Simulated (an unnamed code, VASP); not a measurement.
## One calculation of RbH6Pt, two programs

INCAR

```
PREC = Accurate
ENCUT = 600
EDIFF = 1E-6
ISMEAR = 0
SIGMA = 0.1
LREAL = F
LASPH = T
NELM = 60
ALGO = Fast
ISIF = 3
LWAVE = F
LCHARG = F
GGA = PE
IBRION = 2
NSW = 100
EDIFFG = -0.01
```

The input KPOINTS:

```
regular mesh
0
Gamma
  6 6 6
```

Contents of POSCAR:

```
RbH6Pt
1.0
    7.1702864926      0.0000000000      0.0000000000
   -3.5851432463      6.2096502550      0.0000000000
    0.0000000000      0.0000000000      5.8561940844
Rb H Pt
1 6 1
Direct
    0.0000000000      0.0000000000      0.0000000000
    0.5301877998      0.4698122002      0.0000000000
    0.5301877998      0.0603755995      0.0000000000
    0.9396244005      0.4698122002      0.0000000000
    0.4698122002      0.5301877998      0.0000000000
    0.4698122002      0.9396244005      0.0000000000
    0.0603755995      0.5301877998      0.0000000000
    0.0000000000      0.0000000000      0.5000000000
```

Input for the unnamed code:

```yaml
crystal:
  lattice:
    - [7.1702864926, 0.0, 0.0]
    - [-3.5851432463, 6.209650255, 0.0]
    - [0.0, 0.0, 5.8561940844]
  atoms:
    - { symbol: Rb, position: [0.0, 0.0, 0.0] }
    - { symbol: H, position: [0.5301877998, 0.4698122002, 0.0] }
    - { symbol: H, position: [0.5301877998, 0.0603755995, 0.0] }
    - { symbol: H, position: [0.9396244005, 0.4698122002, 0.0] }
    - { symbol: H, position: [0.4698122002, 0.5301877998, 0.0] }
    - { symbol: H, position: [0.4698122002, 0.9396244005, 0.0] }
    - { symbol: H, position: [0.0603755995, 0.5301877998, 0.0] }
    - { symbol: Pt, position: [0.0, 0.0, 0.5] }
basis:
  ecutwfc: 420
kpoints:
  mp_grid: { grid: [6, 6, 6] }
hamiltonian:
  xc: pbe
scf:
  occupations: { method: gaussian, width: 0.1 }
output:
  forces: true
  stress: true
  eigenvalues: true
relax:
  adjacent_minimum: "off"
  f_tol: 0.01
  max_steps: 80
  cell: { stress_tol: 0.05 }
```

Alike in both runs: task relaxation of cell and atoms; functional PBE; k mesh 6 × 6 × 6; occupations gaussian, width 0.1 eV; no spin polarisation.

```csv
,VASP,unnamed code
version,VASP 6.6.1,unnamed code
potentials or method,"VASP PAW PBE potentials, release 64 (Rb_sv, H, Pt)","scalar-relativistic, plane waves, PAW"
plane-wave cutoff (eV),600,420
valence electrons in the cell,25,33
```

|  | VASP | unnamed code | unnamed code less VASP |
| --- | --- | --- | --- |
| gap on the k mesh at the Fermi level, each at its own relaxed structure (eV) | none | none | - |
| relaxed volume (Å³/atom) | 34.47 | 35.82 | +1.356 |
| relaxed length of the cell vector where the two differ most in proportion (Å) | 7.254 | 7.417 | +0.1629 |

A gap of «none» marks a metal or a gap that the smearing closes. VASP's potentials hold 25 valence electrons a cell and the unnamed code's 33, so a difference there can come from the potentials and not from the codes.

Neither program's run includes spin-orbit coupling.

Run times:

- unnamed code: 87 s of wall time on 1 thread of an Arm Neoverse V1, started by `dft run input.yaml --threads 1 --pin off --max-ram 2560MiB --backend cpu --events-out ev --progress --plain --runs-dir out`.

Each time is that of a single run on a shared host, so it is rough. The unnamed code's time covers its whole relaxation, of 8 steps. The unnamed code was a development build.
